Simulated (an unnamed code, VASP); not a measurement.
Two plane-wave programs on KMo2

INCAR

```
SYSTEM = KMo2
  PREC = Accurate
  ENCUT = 500
  EDIFF = 1E-6
  ISMEAR = 0
  SIGMA = 0.1
  LREAL = .FALSE.
  LASPH = .TRUE.
  NELM = 120
  ALGO = Normal
  ISIF = 2
  LWAVE = .FALSE.
  LCHARG = .FALSE.
  GGA = PE
  NBANDS = 46
  GGA_COMPAT = .FALSE.
```

The input KPOINTS:

```
regular mesh
0
G
  6 6 2
  0 0 0
```

File POSCAR:

```
KMo2
1.0
    3.3281688081      0.0000000000      0.0000000000
   -1.6640844040      2.8822787359      0.0000000000
    0.0000000000      0.0000000000     12.9452118830
K Mo
2 4
Direct
    0.3333333333      0.6666666667      0.2500000000
    0.6666666667      0.3333333333      0.7500000000
    0.3333333333      0.6666666667      0.6275000000
    0.6666666667      0.3333333333      0.1275000000
    0.3333333333      0.6666666667      0.8725000000
    0.6666666667      0.3333333333      0.3725000000
```

Input for the unnamed code:

```yaml
crystal:
  lattice:
    - [3.3281688081, 0.0, 0.0]
    - [-1.664084404, 2.8822787359, 0.0]
    - [0.0, 0.0, 12.945211883]
  atoms:
    - { symbol: K, position: [0.3333333333, 0.6666666667, 0.25] }
    - { symbol: K, position: [0.6666666667, 0.3333333333, 0.75] }
    - { symbol: Mo, position: [0.3333333333, 0.6666666667, 0.6275] }
    - { symbol: Mo, position: [0.6666666667, 0.3333333333, 0.1275] }
    - { symbol: Mo, position: [0.3333333333, 0.6666666667, 0.8725] }
    - { symbol: Mo, position: [0.6666666667, 0.3333333333, 0.3725] }
basis:
  ecutwfc: 420
kpoints:
  mp_grid: { grid: [6, 6, 2] }
hamiltonian:
  xc: pbe
scf:
  occupations: { method: gaussian, width: 0.1 }
  lower_state_search: "off"
output:
  forces: true
  stress: true
  eigenvalues: true
```

Alike in both runs: task single point; functional PBE; k mesh 6 × 6 × 2; occupations gaussian, width 0.1 eV; no spin polarisation.

```csv
,VASP,unnamed code
version,VASP 6.6.1,unnamed code
potentials or method,"VASP PAW PBE potentials, release 64 (K_sv, Mo_sv)","scalar-relativistic, plane waves, PAW"
plane-wave cutoff (eV),500,420
valence electrons in the cell,74,74
```

VASP gave:

```
gap on the k mesh at the Fermi level (eV)                     : none
pressure (GPa)                                                : 2.7
traceless stress, the component that is largest in VASP (GPa) : 4.73
rms of the force components (eV/Å)                            : 1.815
```

Task: What did the unnamed code give for the same quantities?

Result: gap on the k mesh at the Fermi level (eV): none; pressure (GPa): 1.4; traceless stress, the component that is largest in VASP (GPa): 4.48; rms of the force components (eV/Å): 1.731.

Atom by atom the forces differ by 0.084 eV/Å (rms over components). A gap of «none» marks a metal or a gap that the smearing closes. With one functional, cell and mesh, what is left measures potentials, basis and numerics.

The k mesh is coarse, so the values compare programs but aren't converged.

Run times:

- unnamed code: 4.8 s of wall time on 1 thread of an Intel Xeon Platinum 8259CL (Skylake/Cascade Lake), started by `dft run input.yaml --threads 1 --pin off --max-ram 2560MiB --backend cpu --events-out ev --progress --plain --runs-dir out`.

Each run was timed once on a host shared with other jobs, which can slow it. A run may also have computed things that aren't shown. The unnamed code was a development build. These times show the scale of the cost.
